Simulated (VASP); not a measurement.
A run of VASP 6.6.1 is set up as follows.

INCAR

```
PREC = Accurate ; ENCUT = 500
EDIFF = 1E-8 ; ISMEAR = 0
SIGMA = 0.01 ; LREAL = F
LASPH = T ; NELM = 120
ALGO = Normal ; ISIF = 2
LWAVE = F ; LCHARG = T
GGA = CA ; IBRION = 8
NSW = 1 ; GGA_COMPAT = F
```

File KPOINTS:

```
regular mesh
0
Gamma
  8 8 8
```

The input POSCAR:

```
ZnS
1.0
    0.0000000000      2.6482108251      2.6482108251
    2.6482108251      0.0000000000      2.6482108251
    2.6482108251      2.6482108251      0.0000000000
Zn S
1 1
Direct
    0.0000000000      0.0000000000      0.0000000000
    0.7500000000      0.7500000000      0.7500000000
```

Potentials or basis: VASP PAW LDA potentials, release 64 (Zn, S).

Launch:

```console
$ cat potpaw_LDA.64/Zn/POTCAR potpaw_LDA.64/S/POTCAR > POTCAR
$ mpirun -np 1 vasp_std > vasp.out
```

Task: What does it give for the highest phonon frequency at Γ, LO-TO splitting left out?

Result: 293 cm⁻¹.

Phonon frequencies in cm⁻¹ (negative: imaginary):
| q point | frequencies |
| --- | --- |
| (0.000, 0.000, 0.000) | -1 -1 -1 293 293 293 |

Cost: the LDA phonon run behind this took 2.3 min of wall time on one MPI rank of Intel Xeon 8481C. The host was shared, so the time is rough.
